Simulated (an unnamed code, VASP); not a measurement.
**TiO in VASP and in the unnamed code**

```
CELL_PARAMETERS angstrom
4.67000 -2.07100 0.00000
4.67000 2.07100 0.00000
-1.76356 0.00000 5.58309
ATOMIC_POSITIONS crystal
Ti 0.00000 0.00000 0.50000
Ti 0.33600 0.33600 0.16400
Ti 0.66400 0.66400 0.83600
Ti 0.34000 0.34000 0.66660
Ti 0.66000 0.66000 0.33340
O 0.18100 0.18100 0.32400
O 0.81900 0.81900 0.67600
O 0.16500 0.16500 0.81900
O 0.83500 0.83500 0.18100
O 0.50000 0.50000 0.00000
```

Alike in both runs: task single point; functional PBEsol; k mesh 6 × 6 × 4; occupations gaussian, width 0.1 eV; no spin polarisation.

```csv
,VASP,unnamed code
version,VASP 6.6.1,unnamed code
potentials or method,"VASP PAW PBE potentials, release 64 (Ti_sv, O), cutoff 600 eV","scalar-relativistic, plane waves, PAW"
valence electrons in the cell,90,90
```

```csv
,VASP,unnamed code,unnamed code less VASP
gap on the k mesh at the Fermi level (eV),none,none,-
pressure (GPa),-5.0,-5.5,-0.44
"traceless stress, the component that is largest in VASP (GPa)",2.36,2.41,+0.048
rms of the force components (eV/Å),0.647,0.636,-0.0111
```

VASP's potentials were made for PBE, not for PBEsol. Atom by atom the forces differ by 0.015 eV/Å (rms over components). A gap of «none» marks a metal or a gap that the smearing closes.

How long it took:

- unnamed code: 21 s of wall time on 1 thread of an Arm Neoverse V1, started by `dft run input.yaml --threads 1 --pin off --max-ram 3072MiB --backend cpu --events-out ev --progress --plain --runs-dir out`.

Each run was timed once on a host shared with other jobs, which can slow it. A time includes anything else that the run computed. The unnamed code was a development build. These times show the scale of the cost.
